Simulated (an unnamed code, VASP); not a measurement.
## Sr3Cl2: VASP beside the unnamed code

```
Sr Cl
1.0
     3.78332    2.18430    7.16360
    -3.78332    2.18430    7.16360
     0.00000   -4.36861    7.16360
Sr Cl
6 4
Direct
  0.58972 0.91028 0.25000
  0.25000 0.58972 0.91028
  0.91028 0.25000 0.58972
  0.41028 0.08972 0.75000
  0.75000 0.41028 0.08972
  0.08972 0.75000 0.41028
  0.33041 0.33041 0.33041
  0.16959 0.16959 0.16959
  0.66959 0.66959 0.66959
  0.83041 0.83041 0.83041
```

Alike in both runs: functional PBE; k mesh 6 × 6 × 6; occupations gaussian, width 0.1 eV; no spin polarisation.

The unnamed code relaxed the structure, and its values are those at the end. VASP's run is a single point on that final structure, the one shown.

|  | VASP | unnamed code |
| --- | --- | --- |
| version | VASP 6.6.1 | unnamed code |
| potentials or method | VASP PAW PBE potentials, release 64 (Sr_sv, Cl) | scalar-relativistic, plane waves, PAW |
| plane-wave cutoff (eV) | 520 | 420 |
| valence electrons in the cell | 88 | 88 |

```tsv
	VASP	unnamed code	unnamed code less VASP
gap on the k mesh at the Fermi level (eV)	none	none	-
pressure (GPa)	0.1	0.0	-0.06
```

A gap of «none» marks a metal or a gap that the smearing closes. The functional is the same, so the differences come from potentials, cutoffs and numerics.

Run times:

|  | VASP | unnamed code |
| --- | --- | --- |
| wall time | not given | 101 s |
| run on | 1 core | 1 thread |
| processor | AMD EPYC 9R45 (Zen 5) | Intel Xeon 6975P-C (Granite Rapids) |
| launch command | `mpirun -np 1 vasp_std > vasp.out` | `dft run input.yaml --threads 1 --pin off --max-ram 2560MiB --backend cpu --events-out ev --progress --plain --runs-dir out` |

Each time is that of a single run on a host shared with other jobs, which can slow it. The unnamed code's time covers its whole relaxation, of 5 steps. The unnamed code was a development build.
